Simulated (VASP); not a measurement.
Runs of VASP 6.6.1 on RaS. The structure is that of space group P-6m2 (No. 187), or close to it. The cells are those of the table. 

| task | cell | k mesh | cutoff (eV) | gap on the mesh (eV) | pressure (GPa) |
| --- | --- | --- | --- | --- | --- |
| relaxation of shape and atoms at fixed volume | relaxed from a = 4.562, b = 4.562, c = 4.452 Å, angles 90.0, 90.0, 120.0°, 2 atoms | 6 × 6 × 4 | 600 | 1.70 | -4.6 |
| single point | a = 4.692, b = 4.692, c = 4.210 Å, angles 90.0, 90.0, 120.0°, 2 atoms | 6 × 6 × 4 | 520 | 1.70 | -4.6 |
| single point | a = 4.414, b = 4.414, c = 4.023 Å, angles 90.0, 90.0, 120.0°, 2 atoms | 6 × 6 × 6 | 520 | 1.90 | 0.1 |
| relaxation of shape and atoms at fixed volume | relaxed from a = 4.414, b = 4.414, c = 4.023 Å, angles 90.0, 90.0, 120.0°, 2 atoms | 6 × 6 × 6 | 600 | 1.90 | 0.0 |
| single point | a = 4.562, b = 4.562, c = 4.452 Å, angles 90.0, 90.0, 120.0°, 2 atoms | 6 × 6 × 4 | 520 | 1.60 | (a) |

Alike in all rows: level PBEsol; potentials or basis VASP PAW PBE potentials, release 64 (Ra_sv, S); no spin polarisation; smearing gaussian 0.05 eV.

**Question.** Fill in the values left out.

**Answer.** (a) -5.0.

Caveats: the PAW data sets were made with another functional, which shifts forces and pressure a little; spin-orbit coupling is left out, which moves the levels of the heavy elements; the cell stands under tension (at least some runs); the stress differs along the axes, from -9 to -3 GPa (at least some runs).

A k mesh can miss the band edges, and the runs leave out spin-orbit coupling on Ra.

Wall time of the runs with 2 atoms in the input: PBEsol single point (3 runs), 16 to 25 s each; PBEsol cell relaxation (2 runs), 16 to 30 s each. They ran on one MPI rank of Intel Xeon 6975P-C (Granite Rapids). Launch command: `mpirun -np 1 vasp_std > vasp.out`. This isn't a like-for-like benchmark. The hosts were shared with other jobs.
